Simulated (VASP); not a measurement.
Write the native input for VASP 6.6.1 that does the following.

* Task: single point
* Functional: LDA
* Potentials or basis: VASP PAW LDA potentials, release 64 (Mg, S)
* Cutoff: 600 eV
* k mesh: 4 × 4 × 4
* Occupations: gaussian, width 0.1 eV
* Spin: no spin polarisation
* Dipole correction: no
* Further INCAR settings: ALGO = Normal; EDIFF = 1e-06; NBANDS = 16

The structure of MgS lies in POSCAR:

```
MgS
1.0
    3.9588256747      0.0000000000      0.0000000000
    0.0000000000      5.5986249603      0.0000000000
    0.0000000000      0.0000000000      3.9514298678
Mg S
2 2
Direct
    0.0000000000      0.0000000000      0.0000000000
    0.5000000000      0.5000000000      0.5000000000
    0.0000000000      0.2500000000      0.5000000000
    0.5000000000      0.7500000000      0.0000000000
```

These files were run (other wordings do the same):

INCAR

```
  PREC = Accurate
  ENCUT = 600
  EDIFF = 1E-6
  ISMEAR = 0
  SIGMA = 0.1
  LREAL = False
  LASPH = True
  NELM = 120
  ALGO = Normal
  ISIF = 2
  LWAVE = False
  LCHARG = False
  GGA = CA
  NBANDS = 16
  GGA_COMPAT = False
```

KPOINTS

```
regular mesh
0
Gamma
  4 4 4
```

Potentials or basis: VASP PAW LDA potentials, release 64 (Mg, S).

Launch:

```bash
$ cat potpaw_LDA.64/Mg/POTCAR potpaw_LDA.64/S/POTCAR > POTCAR
$ mpirun -np 1 vasp_std > vasp.out
```

It gave:

```json
{"Pressure": "-0.3 GPa", "Largest force": "0.013 eV/Å", "Band gap on the k mesh": "3.37 eV"}
```

Wall time 23 s on 1 thread of Intel(R) Xeon(R) Processor (Emerald Rapids), with other jobs on the host, peak memory 0.2 GiB.
